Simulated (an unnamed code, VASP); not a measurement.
## SnGe2 in VASP and in the unnamed code

File INCAR:

```
  ALGO = Normal
  EDIFF = 1E-6
  EDIFFG = -0.04
  ENCUT = 600
  GGA = PE
  IBRION = 2
  ISIF = 3
  ISMEAR = 0
  LASPH = T
  LCHARG = F
  LREAL = F
  LWAVE = F
  NELM = 100
  NSW = 90
  PREC = Accurate
  SIGMA = 0.1
```

Contents of KPOINTS:

```
k-points
0
Gamma
  4 6 2
```

Contents of POSCAR:

```
SnGe2
1.0
    5.5538865818      0.0000000000      0.0000000000
    0.0000000000      3.2995093780      0.0000000000
   -1.1531627245      0.0000000000      7.5080710905
Sn Ge
2 4
Direct
    0.2804144117      0.2500000000      0.0750858591
    0.7195855883      0.7500000000      0.9249141409
    0.3680713200      0.7500000000      0.5984305120
    0.9984857438      0.2500000000      0.6784733757
    0.6319286800      0.2500000000      0.4015694880
    0.0015142562      0.7500000000      0.3215266243
```

Input for the unnamed code:

```yaml
crystal:
  lattice:
    - [5.5538865818, 0.0, 0.0]
    - [0.0, 3.299509378, 0.0]
    - [-1.1531627245, 0.0, 7.5080710905]
  atoms:
    - { symbol: Sn, position: [0.2804144117, 0.25, 0.0750858591] }
    - { symbol: Sn, position: [0.7195855883, 0.75, 0.9249141409] }
    - { symbol: Ge, position: [0.36807132, 0.75, 0.598430512] }
    - { symbol: Ge, position: [0.9984857438, 0.25, 0.6784733757] }
    - { symbol: Ge, position: [0.63192868, 0.25, 0.401569488] }
    - { symbol: Ge, position: [0.0015142562, 0.75, 0.3215266243] }
basis:
  ecutwfc: 420
kpoints:
  mp_grid: { grid: [4, 6, 2] }
hamiltonian:
  xc: pbe
scf:
  occupations: { method: gaussian, width: 0.1 }
  lower_state_search: "off"
output:
  forces: true
  stress: true
  eigenvalues: true
relax:
  adjacent_minimum: "off"
  f_tol: 0.04
  max_steps: 70
  cell: { stress_tol: 0.4 }
```

Change from the starting cell: the structure that the rattled cell fell into.

Alike in both runs: task relaxation of cell and atoms; functional PBE; k mesh 4 × 6 × 2; occupations gaussian, width 0.1 eV; no spin polarisation.

|  | VASP | unnamed code |
| --- | --- | --- |
| version | VASP 6.6.1 | unnamed code |
| potentials or method | VASP PAW PBE potentials, release 64 (Sn_d, Ge_d) | scalar-relativistic, plane waves, PAW |
| plane-wave cutoff (eV) | 600 | 420 |
| valence electrons in the cell | 84 | 84 |

The unnamed code gave:

```
gap on the k mesh at the Fermi level, each at its own relaxed structure (eV)  : none
relaxed volume (Å³/atom)                                                      : 22.48
relaxed length of the cell vector where the two differ most in proportion (Å) : 3.157
```

Question: Estimate VASP's values.

Answer: gap on the k mesh at the Fermi level, each at its own relaxed structure (eV): none; relaxed volume (Å³/atom): 22.47; relaxed length of the cell vector where the two differ most in proportion (Å): 3.163.

A gap of «none» marks a metal or a gap that the smearing closes.

The k mesh is coarse, so the values compare programs but aren't converged.

Time and hardware:

|  | VASP | unnamed code |
| --- | --- | --- |
| wall time | not given | 193 s |
| run on | 1 core | 1 thread |
| processor | Intel Xeon 6975P-C (Granite Rapids) | Intel Xeon at 2.5 GHz (Skylake/Cascade Lake) |
| launch command | `mpirun -np 1 vasp_std > vasp.out` | `dft run input.yaml --threads 1 --pin off --max-ram 2560MiB --backend cpu --events-out ev --progress --plain --runs-dir out` |

Each run was timed once on a host shared with other jobs, which can slow it. The unnamed code's time covers its whole relaxation, of 9 steps. The unnamed code was a development build.
